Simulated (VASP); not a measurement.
Crystal: SiO.

```xyz
8
Lattice="4.3585 0.0000 0.0000 0.0000 4.3585 0.0000 0.0000 0.0000 4.3585" Properties=species:S:1:pos:R:3 pbc="T T T"
Si    0.5840    0.5840    0.5840
Si    1.5952    3.7744    2.7633
Si    2.7633    1.5952    3.7744
Si    3.7744    2.7633    1.5952
O     3.6807    3.6807    3.6807
O     2.8570    0.6777    1.5015
O     1.5015    2.8570    0.6777
O     0.6777    1.5015    2.8570
```

```yaml
Program: VASP 6.6.1
Task: relaxation of cell and atoms
Functional: PBE
Potentials_or_basis: VASP PAW PBE potentials, release 64 (Si, O)
Cutoff: 600 eV
k_mesh: 4 × 4 × 4
Occupations: gaussian, width 0.1 eV
Spin: no spin polarisation
```

At the start: pressure 2.5 GPa; volume 10.35 Å³/atom.

**Question.** Where does the relaxation end?

**Answer.** Over 43 steps the energy falls by 845.8 meV/atom and the volume is 13.63 Å³/atom (+31.7 %); space group P2_13 (No. 198, to 0.1 Å) before and after.

Step by step:
```
step  energy change (eV)  largest force (eV/Å)  pressure (GPa)  volume (Å³)
   1              0.0000                0.9428            2.49        82.79
   3             -1.8343                2.6003          -10.09        90.74
   5             -2.8399                2.7296           -8.80        93.55
   7             -3.9414                1.6575            7.66        99.88
   9             -4.4463                1.5419            5.32       109.10
  11             -4.6232                3.2593            8.45       118.79
  13             -4.8512                2.7571            5.48       125.12
  15             -4.9598                0.9690           -3.77       156.41
  17             -5.1263                1.4992           -0.62       140.88
  19             -5.1900                1.5007           -4.32       129.51
  21             -5.2581                0.8039           -2.59       131.65
  23             -5.4452                1.7152            3.00       115.15
  25             -5.6135                1.2909            2.01       109.38
  27             -5.5356                1.3345           11.68        85.79
  29             -5.7900                1.1107            4.60        95.03
  31             -6.2418                1.3358            1.74        95.65
  33             -6.4472                1.2383           -0.03        96.36
  35             -6.6068                0.1341            4.96        96.55
  37             -6.7541                0.2036            0.48       105.87
  39             -6.7577                0.2197           -0.14       107.82
  41             -6.7616                0.1618            0.58       107.93
  43             -6.7661                0.0117           -0.20       109.00
```

Final structure:
```
Si O
1.0
     4.77688    0.00000    0.00000
     0.00000    4.77688    0.00000
     0.00000    0.00000    4.77688
Si O
4 4
Direct
  0.03068 0.03068 0.03068
  0.46932 0.96932 0.53068
  0.53068 0.46932 0.96932
  0.96932 0.53068 0.46932
  0.83247 0.83247 0.83247
  0.66753 0.16753 0.33247
  0.33247 0.66753 0.16753
  0.16753 0.33247 0.66753
```

Caveat: the volume moved by over 15 % at a fixed basis, so the end points are rough.

The PBE cell relaxation behind this (8 atoms in its input) needed 6.1 min of wall time on one MPI rank of Intel Xeon 6975P-C (Granite Rapids). Command: `mpirun -np 1 vasp_std > vasp.out`. The host was shared with other jobs, which can slow a run.
